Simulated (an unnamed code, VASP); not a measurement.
**One calculation of Mg2SO, two programs**

```xyz
4
Lattice="4.4893 0.0000 0.0000 -2.2447 3.8879 0.0000 0.0000 0.0000 4.3365" Properties=species:S:1:pos:R:3 pbc="T T T"
Mg    0.0000    2.5919    0.0000
Mg    2.2447    1.2960    0.0000
S     0.0000    0.0000    2.1683
O     0.0000    0.0000    0.0000
```

Alike in both runs: functional PBE; k mesh 6 × 6 × 4; occupations gaussian, width 0.1 eV; no spin polarisation.

The unnamed code relaxed the structure, and its values are those at the end. VASP's run is a single point on that final structure, the one shown.

```csv
,VASP,unnamed code
version,VASP 6.6.1,unnamed code
potentials or method,"VASP PAW PBE potentials, release 64 (Mg, S, O)","scalar-relativistic, plane waves, PAW"
plane-wave cutoff (eV),520,420
valence electrons in the cell,16,32
```

The unnamed code gave:

* gap on the k mesh at the Fermi level (eV): none
* pressure (GPa): 0.0

**Question.** Estimate VASP's values.

**Answer.** gap on the k mesh at the Fermi level (eV): none; pressure (GPa): -0.2.

A gap of «none» marks a metal or a gap that the smearing closes. VASP's potentials hold 16 valence electrons a cell and the unnamed code's 32, so a difference there can come from the potentials and not from the codes.

The k mesh is coarse, so the values compare programs but aren't converged.

Cost of the runs:

|  | unnamed code | VASP |
| --- | --- | --- |
| wall time | 17 s | not given |
| run on | 1 thread | 1 core |
| processor | Arm Neoverse V1 | Intel Xeon Platinum 8375C (Ice Lake) |
| launch command | `dft run input.yaml --threads 1 --pin off --max-ram 2048MiB --backend cpu --events-out ev --progress --plain --runs-dir out` | `mpirun -np 1 vasp_std > vasp.out` |

Each time is that of a single run on a host shared with other jobs, which can slow it. The unnamed code's time covers its whole relaxation, of 10 steps. The unnamed code was a development build.
